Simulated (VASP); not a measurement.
Wanted: the native input for a VASP 6.6.1 run.

- Task: single point
- Functional: PBEsol
- Potentials or basis: VASP PAW PBE potentials, release 64 (In_d, Ga_d, N)
- Cutoff: 600 eV
- k mesh: 12 × 12 × 6
- Occupations: gaussian, width 0.01 eV
- Spin: no spin polarisation
- Dipole correction: no
- Further INCAR settings: ALGO = Normal; EDIFF = 1e-06; NBANDS = 26

The structure of InGaN2 lies in POSCAR:

```
InGaN2
1.0
    3.3535558108      0.0000000000      0.0000000000
   -1.6767779054      2.9042645252      0.0000000000
    0.0000000000      0.0000000000      5.4997131245
In Ga N
1 1 2
Direct
    0.0000000000      0.0000000000      0.9971100055
    0.6666666667      0.3333333333      0.4959163612
    0.6666666667      0.3333333333      0.1460088817
    0.0000000000      0.0000000000      0.6025637517
```

One way to write it, as run:

INCAR

```
SYSTEM = InGaN2
  ALGO = Normal
  EDIFF = 1E-6
  ENCUT = 600
  GGA = PS
  GGA_COMPAT = .FALSE.
  ISIF = 2
  ISMEAR = 0
  LASPH = .TRUE.
  LCHARG = .FALSE.
  LREAL = .FALSE.
  LWAVE = .FALSE.
  NBANDS = 26
  NELM = 120
  PREC = Accurate
  SIGMA = 0.01
```

KPOINTS

```
k-points
0
G
  12 12 6
  0 0 0
```

Potentials or basis: VASP PAW PBE potentials, release 64 (In_d, Ga_d, N).

Run with:

```bash
$ cat potpaw_PBE.64/In_d/POTCAR potpaw_PBE.64/Ga_d/POTCAR potpaw_PBE.64/N/POTCAR > POTCAR
$ mpirun -np 1 vasp_std > vasp.out
```

Results of the run:

| Quantity | Value |
| --- | --- |
| Pressure | -0.1 GPa |
| Largest force | 0.031 eV/Å |
| Band gap on the k mesh | 0.30 eV |

Caveat: semilocal functionals underestimate gaps, and a narrow one can read as zero; the PAW data sets were made with another functional, which shifts forces and pressure a little; spin-orbit coupling is left out, which moves the levels of the heavy elements.

Run time: 2.5 min on 1 thread of Intel Xeon 8259CL, on a shared host, peak memory 0.31 GiB.
